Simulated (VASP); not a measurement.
# KTaSe3 (Pm-3m) in VASP: further runs, part 2 of 2

VASP 6.6.1. Earlier steps stand in the parts before.

## 3. Relaxation of cell and atoms, PBE

This run uses another cell than the first one, of 23.51 Å³/atom.

File INCAR:

```
ALGO     = Normal         # electronic algorithm
EDIFF    = 1E-7           # SCF threshold, eV
EDIFFG   = -0.04          # ionic threshold
ENCUT    = 600            # plane-wave cutoff, eV
GGA      = PE             # functional
IBRION   = 2              # ionic algorithm
ISIF     = 3              # what is computed and relaxed
ISMEAR   = 0              # smearing method
LASPH    = T              # aspherical terms in the spheres
LCHARG   = F              # write CHGCAR
LREAL    = F              # projectors in reciprocal space
LWAVE    = F              # write WAVECAR
NELM     = 80             # most SCF steps
NSW      = 90             # ionic steps
PREC     = Accurate       # precision mode
SIGMA    = 0.1            # smearing width, eV
```

File KPOINTS:

```
k-points
0
Gamma
  4 4 4
```

File POSCAR:

```
KTaSe3
1.0
    4.8987013400      0.0000000000      0.0000000000
    0.0000000000      4.8987013400      0.0000000000
    0.0000000000      0.0000000000      4.8987013400
K Ta Se
1 1 3
Direct
    0.0000000000      0.0000000000      0.0000000000
    0.5000000000      0.5000000000      0.5000000000
    0.0000000000      0.5000000000      0.5000000000
    0.5000000000      0.0000000000      0.5000000000
    0.5000000000      0.5000000000      0.0000000000
```

Potentials or basis: VASP PAW PBE potentials, release 64 (K_sv, Ta_pv, Se).

Started as:

```
cat potpaw_PBE.64/K_sv/POTCAR potpaw_PBE.64/Ta_pv/POTCAR potpaw_PBE.64/Se/POTCAR > POTCAR
mpirun -np 1 vasp_std > vasp.out
```

OUTCAR:

```text
EDIFF = 1E-7
   EDIFFG = -0.04
   ENCUT = 600
   GGA = PE
   IBRION = 2
   ISIF = 3
   ISMEAR = 0
   LASPH = T
   LREAL = F
   NELM = 80
   NSW = 90
   PREC = Accurate

 ion  position               nearest neighbor table
   1  0.000  0.000  0.000-
   2  0.500  0.500  0.500-   3 2.45   4 2.45   5 2.45   5 2.45   4 2.45   3 2.45
   3  0.000  0.500  0.500-   2 2.45   2 2.45
   4  0.500  0.000  0.500-   2 2.45   2 2.45
   5  0.500  0.500  0.000-   2 2.45   2 2.45

  LATTYP: Found a simple cubic cell.
 ALAT       =     4.8987013400

  Lattice vectors:

 A1 = (   4.8987013400,   0.0000000000,   0.0000000000)
 A2 = (   0.0000000000,   4.8987013400,   0.0000000000)
 A3 = (   0.0000000000,   0.0000000000,   4.8987013400)

Analysis of symmetry for initial positions (statically):
=====================================================================
 Subroutine PRICEL returns:
 Original cell was already a primitive cell.

 Routine SETGRP: Setting up the symmetry group for a
 simple cubic supercell.

 Subroutine GETGRP returns: Found 48 space group operations
 (whereof 48 operations were pure point group operations)
 out of a pool of 48 trial point group operations.
[... 143 lines left out ...]
 NGX is ok and might be reduce to    40
   NGX = 19   NGY = 19   NGZ = 19

--------------------------------------- Ionic step        1  -------------------------------------------

 number of electron      38.0000009 magnetization

 Free energy of the ion-electron system (eV)
  ---------------------------------------------------
  ext. energy  EPLUGINS =         0.00000000
  ---------------------------------------------------
  free energy    TOTEN  =       -26.78345947 eV

  energy without entropy =      -26.78345882  energy(sigma->0) =      -26.78345915

------------------------ aborting loop because EDIFF is reached ----------------------------------------

  FORCE on cell =-STRESS in cart. coord.  units (eV):
  Direction    XX          YY          ZZ          XY          YZ          ZX
  --------------------------------------------------------------------------------------
  -------------------------------------------------------------------------------------
  Total        8.1361979      8.1361979      8.1361979     -0.0000000      0.0000000     -0.0000000
  in kB      110.8891861    110.8891861    110.8891861     -0.0000000      0.0000000     -0.0000000
  external PRESSURE =     110.8891861 kB  Pullay stress =       0.0000000 kB
[... 65 lines left out ...]
--------------------------------------- Ionic step        3  -------------------------------------------

 number of electron      38.0000008 magnetization

 Free energy of the ion-electron system (eV)
  ---------------------------------------------------
  ext. energy  EPLUGINS =         0.00000000
  ---------------------------------------------------
  free energy    TOTEN  =       -27.26599545 eV

  energy without entropy =      -27.26599407  energy(sigma->0) =      -27.26599476

 E-fermi :   2.3731     XC(G=0):  -9.0867

 val. band max:        2.0616631801   @ k =   0.5000   0.2500   0.2500
 cond. band min:       2.6670980790   @ k =   0.5000   0.5000   0.0000
 fundamental gap:      0.6054348989
 Fermi energy:         2.3730544730

 k-point     1 :       0.0000    0.0000    0.0000
  band No.  band energies     occupation
      1     -33.1531      2.00000
      2     -33.1531      2.00000
      3     -33.1531      2.00000
      4     -27.4359      2.00000
      5     -11.1123      2.00000
      6     -10.9319      2.00000
[... 281 lines left out ...]
  FREE ENERGIE OF THE ION-ELECTRON SYSTEM (eV)
  ---------------------------------------------------
  free  energy   TOTEN  =       -27.2659954536 eV

  energy  without entropy=      -27.2659940748  energy(sigma->0) =      -27.26599476

 reached required accuracy - stopping structural energy minimisation
```

Run time: 2.2 min. Hardware: 1 thread of Intel Xeon 8259CL, shared host; peak memory 0.27 GiB.

Results:

* Free energy: -27.2660 eV
* Relaxed volume: 26.66 Å³/atom
* Relaxed cell: a = 5.109 Å, b = 5.109 Å, c = 5.109 Å, α = 90.00°, β = 90.00°, γ = 90.00°
* Space group after relaxing (to 0.1 Å): Pm-3m (No. 221)
* Energy gained by relaxing: 96.5 meV/atom
* Ionic steps: 3
* Pressure after relaxing: -0.1 GPa
* Band gap on the k mesh: zero (bands 19 and 20 overlap by 0.76 eV)

The path:
```tsv
step	energy change (eV)	largest force (eV/Å)	pressure (GPa)	volume (Å³)
1	0.0000	0.0000	11.09	117.56
2	-0.2160	0.0000	-5.43	147.47
3	-0.4825	0.0000	-0.07	133.32
```

Final structure:
```
CELL_PARAMETERS angstrom
5.10855 0.00000 0.00000
0.00000 5.10855 0.00000
0.00000 0.00000 5.10855
ATOMIC_POSITIONS crystal
K 0.00000 0.00000 0.00000
Ta 0.50000 0.50000 0.50000
Se 0.00000 0.50000 0.50000
Se 0.50000 0.00000 0.50000
Se 0.50000 0.50000 0.00000
```

Caveat: spin-orbit coupling is left out, which moves the levels of the heavy elements.

## 4. Single point, PBE (23.55 Å³/atom)

This run uses another cell than the first one, of 23.55 Å³/atom.

File INCAR:

```
ALGO = Normal
EDIFF = 1E-6
ENCUT = 520
GGA = PE
ISIF = 2
ISMEAR = 0
LASPH = T
LCHARG = F
LREAL = F
LWAVE = F
NBANDS = 27
NELM = 80
PREC = Accurate
SIGMA = 0.1
```

File KPOINTS:

```
k-points
0
Gamma
  8 8 8
```

Edit POSCAR of step 3 so:

```diff
@@ -2,5 +2,5 @@
 1.0
-    4.8987013400      0.0000000000      0.0000000000
-    0.0000000000      4.8987013400      0.0000000000
-    0.0000000000      0.0000000000      4.8987013400
+    4.9011552017      0.0000000000      0.0000000000
+    0.0000000000      4.9011552017      0.0000000000
+    0.0000000000      0.0000000000      4.9011552017
 K Ta Se
```

Started as:

```
cat potpaw_PBE.64/K_sv/POTCAR potpaw_PBE.64/Ta_pv/POTCAR potpaw_PBE.64/Se/POTCAR > POTCAR
mpirun -np 1 vasp_std > vasp.out
```

Wall time 1.7 min (1 thread of Intel Xeon 8259CL, shared host); peak memory 0.28 GiB.

Results (log left out):

```yaml
Free_energy: -26.6524 eV
Pressure: 11.4 GPa
Band_gap_on_the_k_mesh: zero (bands 19 and 20 overlap by 1.10 eV)
```

Levels at points of the mesh, in eV from the Fermi level:
| k point | band 17 | band 18 | band 19 | band 20 | band 21 | band 22 |
| --- | --- | --- | --- | --- | --- | --- |
| (0.00, 0.00, 0.00) | -0.97 | -0.97 | -0.97 | -0.45 | -0.45 | -0.45 |
| (0.50, 0.00, 0.00) | -2.10 | -0.89 | -0.85 | -0.85 | 1.81 | 2.19 |
| (0.50, 0.50, 0.00) | -2.27 | -2.27 | 0.17 | 2.14 | 2.14 | 2.22 |
| (0.50, 0.50, 0.50) | 0.25 | 0.25 | 0.25 | 2.44 | 2.44 | 2.44 |

Caveat: the cell stands under pressure; spin-orbit coupling is left out, which moves the levels of the heavy elements.

## 5. Single point, PBE (24.35 Å³/atom)

This run uses another cell than the first one, of 24.35 Å³/atom.

File INCAR:

```
ALGO = Normal ; EDIFF = 1E-6
ENCUT = 520 ; GGA = PE
ISIF = 2 ; ISMEAR = 0
LASPH = T ; LCHARG = F
LREAL = F ; LWAVE = F
NBANDS = 27 ; NELM = 60
PREC = Accurate ; SIGMA = 0.1
```

KPOINTS is that of step 4.

Edit POSCAR of step 4 so:

```diff
@@ -2,5 +2,5 @@
 1.0
-    4.9011552017      0.0000000000      0.0000000000
-    0.0000000000      4.9011552017      0.0000000000
-    0.0000000000      0.0000000000      4.9011552017
+    4.9562289709      0.0000000000      0.0000000000
+    0.0000000000      4.9562289709      0.0000000000
+    0.0000000000      0.0000000000      4.9562289709
 K Ta Se
```

Started as:

```
cat potpaw_PBE.64/K_sv/POTCAR potpaw_PBE.64/Ta_pv/POTCAR potpaw_PBE.64/Se/POTCAR > POTCAR
mpirun -np 1 vasp_std > vasp.out
```

Wall time 2.1 min (1 thread of Intel Xeon 8259CL, shared host); peak memory 0.32 GiB.

It converged, with:

```
Free energy            : -26.8930 eV
Pressure               : 7.9 GPa
Band gap on the k mesh : zero (bands 19 and 20 overlap by 1.06 eV)
```

Levels at points of the mesh, in eV from the Fermi level:
| k point | band 16 | band 17 | band 18 | band 19 | band 20 | band 21 | band 22 | band 23 |
| --- | --- | --- | --- | --- | --- | --- | --- | --- |
| (0.00, 0.00, 0.00) | -1.36 | -0.90 | -0.90 | -0.90 | -0.48 | -0.48 | -0.48 | 1.61 |
| (0.50, 0.00, 0.00) | -2.80 | -1.99 | -0.85 | -0.85 | -0.83 | 1.68 | 2.10 | 2.10 |
| (0.50, 0.50, 0.00) | -2.89 | -2.19 | -2.19 | 0.16 | 2.05 | 2.05 | 2.09 | 2.14 |
| (0.50, 0.50, 0.50) | -4.76 | 0.22 | 0.22 | 0.22 | 2.34 | 2.34 | 2.34 | 3.47 |

Caveat: the cell stands under pressure; spin-orbit coupling is left out, which moves the levels of the heavy elements.

## 6. Single point, PBE

File INCAR:

```
ALGO = Normal
EDIFF = 1E-6
ENCUT = 520
GGA = PE
ISIF = 2
ISMEAR = 0
LASPH = True
LCHARG = True
LELF = True
LREAL = False
LVHAR = True
LWAVE = False
NBANDS = 49
NELM = 80
PREC = Accurate
SIGMA = 0.2
```

File KPOINTS:

```
k-points
0
Gamma
  4 4 2
```

File POSCAR:

```
KTaSe3
1.0
    0.0000000000      5.1145123448      0.0000000000
    0.0000000000      0.0000000000      5.1145123448
   10.2290246897      0.0000000000      0.0000000000
K Ta Se
2 2 6
Direct
    0.0000000000      0.0000000000      0.0000000000
    0.0000000000      0.0000000000      0.5000000000
    0.5000000000      0.5000000000      0.2500000000
    0.5000000000      0.5000000000      0.7500000000
    0.5000000000      0.5000000000      0.5000000000
    0.5000000000      0.5000000000      1.0000000000
    0.0000000000      0.5000000000      0.2500000000
    0.0000000000      0.5000000000      0.7500000000
    0.5000000000      0.0000000000      0.2500000000
    0.5000000000      0.0000000000      0.7500000000
```

Potentials or basis: VASP PAW PBE potentials, release 64 (K_sv, Ta_pv, Se).

Started as:

```
cat potpaw_PBE.64/K_sv/POTCAR potpaw_PBE.64/Ta_pv/POTCAR potpaw_PBE.64/Se/POTCAR > POTCAR
mpirun -np 1 vasp_std > vasp.out
```

It took 4.2 min on 1 thread of Intel Xeon 8259CL, shared host; peak memory 0.43 GiB.

The run converged. Its results:

| Property | Result |
| --- | --- |
| Free energy | -54.5333 eV |
| Pressure | -0.3 GPa |
| Band gap on the k mesh | zero (bands 38 and 39 overlap by 0.75 eV) |

Levels at points of the mesh, in eV from the Fermi level:
```tsv
k point	band 34	band 35	band 36	band 37	band 38	band 39	band 40	band 41	band 42	band 43
(0.00, 0.00, 0.00)	-0.64	-0.64	-0.45	-0.45	-0.45	-0.40	-0.34	-0.34	-0.34	1.59
(0.50, 0.00, 0.00)	-1.79	-1.53	-0.64	-0.64	-0.40	0.28	1.63	1.94	2.05	2.05
(0.50, 0.50, 0.00)	-1.79	0.28	0.33	0.33	0.33	1.94	2.05	2.05	2.20	2.34
(0.00, 0.00, 0.50)	-1.30	-0.61	-0.61	-0.61	-0.61	-0.42	-0.42	1.13	1.13	1.13
(0.50, 0.00, 0.50)	-1.85	-1.47	-1.47	-0.49	-0.49	1.12	1.12	1.92	1.92	1.99
(0.50, 0.50, 0.50)	-0.53	-0.53	-0.53	0.31	0.31	2.07	2.07	2.07	2.07	2.26
```

Caveat: spin-orbit coupling is left out, which moves the levels of the heavy elements.

## 7. Overview

| task | cell | k mesh | cutoff (eV) | smearing | gap on the mesh (eV) | pressure (GPa) |
| --- | --- | --- | --- | --- | --- | --- |
| single point | a = 5.280 Å, 5 atoms, atomic positions A | 8 × 8 × 8 | 520 | gaussian 0.1 eV | none | -5.0 |
| relaxation of cell and atoms | relaxed from a = 4.899 Å, 5 atoms, atomic positions A | 4 × 4 × 4 | 600 | gaussian 0.1 eV | none | -0.1 |
| single point | a = 4.901 Å, 5 atoms, atomic positions A | 8 × 8 × 8 | 520 | gaussian 0.1 eV | none | 11.4 |
| single point | a = 4.956 Å, 5 atoms, atomic positions A | 8 × 8 × 8 | 520 | gaussian 0.1 eV | none | 7.9 |
| single point | a = 5.115, b = 5.115, c = 10.229 Å, 10 atoms, atomic positions B | 4 × 4 × 2 | 520 | gaussian 0.2 eV | none | -0.3 |

Alike in all rows: level PBE; potentials or basis VASP PAW PBE potentials, release 64 (K_sv, Ta_pv, Se); no spin polarisation.

Caveats: spin-orbit coupling is left out, which moves the levels of the heavy elements; the cell stands under pressure (at least some runs); the cell stands under tension (at least some runs).

Total energies depend on the potentials used, so only differences within one code and one set of settings carry meaning.

The gap in the log of VASP goes by the Fermi energy; the results here count the filled bands.